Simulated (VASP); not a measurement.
Wanted: the native input for a VASP 6.6.1 run.

| Item | Value |
| --- | --- |
| Task | single point |
| Functional | r2SCAN |
| Potentials or basis | VASP PAW PBE potentials, release 64 (Ta_pv) |
| Cutoff | 520 eV |
| k mesh | 1 × 1 × 10 |
| Occupations | methfessel-paxton, width 0.2 eV |
| Spin | no spin polarisation |
| Dipole correction | no |
| Further INCAR settings | ALGO = Normal; EDIFF = 1e-06; NBANDS = 30 |

The system is Ta, a wire with vacuum.

```
Ta
1.0
    22.70911    0.00000    0.00000
     0.00000   22.70911    0.00000
     0.00000    0.00000    2.37728
Ta
4
Cartesian
  7.2358 18.5903 0.0000
  4.1188 7.2358 0.0000
  15.4733 4.1188 0.0000
  18.5903 15.4733 0.0000
```

One way to write it, as run:

POSCAR

```
Ta
1.0
   22.7091110000      0.0000000000      0.0000000000
    0.0000000000     22.7091110000      0.0000000000
    0.0000000000      0.0000000000      2.3772800000
Ta
4
Direct
    0.3186290000      0.8186290000      0.0000000000
    0.1813710000      0.3186290000      0.0000000000
    0.6813710000      0.1813710000      0.0000000000
    0.8186290000      0.6813710000      0.0000000000
```

INCAR.step1

```
PREC = Accurate
ENCUT = 520
ISMEAR = 1
SIGMA = 0.2
LREAL = False
LASPH = True
NELM = 60
NBANDS = 30
GGA = PE
ALGO = Normal
EDIFF = 1E-4
LWAVE = True
LCHARG = False
```

INCAR.step2

```
PREC = Accurate
ENCUT = 520
EDIFF = 1E-6
ISMEAR = 1
SIGMA = 0.2
LREAL = False
LASPH = True
NELM = 60
ALGO = Normal
ISIF = 2
LWAVE = False
LCHARG = False
METAGGA = R2SCAN
LMIXTAU = True
NBANDS = 30
ISTART = 1
```

KPOINTS

```
Automatic mesh
0
Gamma
  1 1 10
```

Potentials or basis: VASP PAW PBE potentials, release 64 (Ta_pv).

Launch:

```console
$ cat potpaw_PBE.64/Ta_pv/POTCAR > POTCAR
$ cp INCAR.step1 INCAR
$ mpirun -np 1 vasp_std > vasp.out
$ cp INCAR.step2 INCAR
$ mpirun -np 1 vasp_std > vasp.out
```

It gave:

| Item | Value |
| --- | --- |
| Band gap on the k mesh | zero (bands 22 and 23 overlap by 2.67 eV) |

Caveat: spin-orbit coupling is left out, which moves the levels of the heavy elements.

Run time: 44 min on 1 thread of Oxide Virtual Turin-like Processor, on a shared host, peak memory 1.2 GiB.
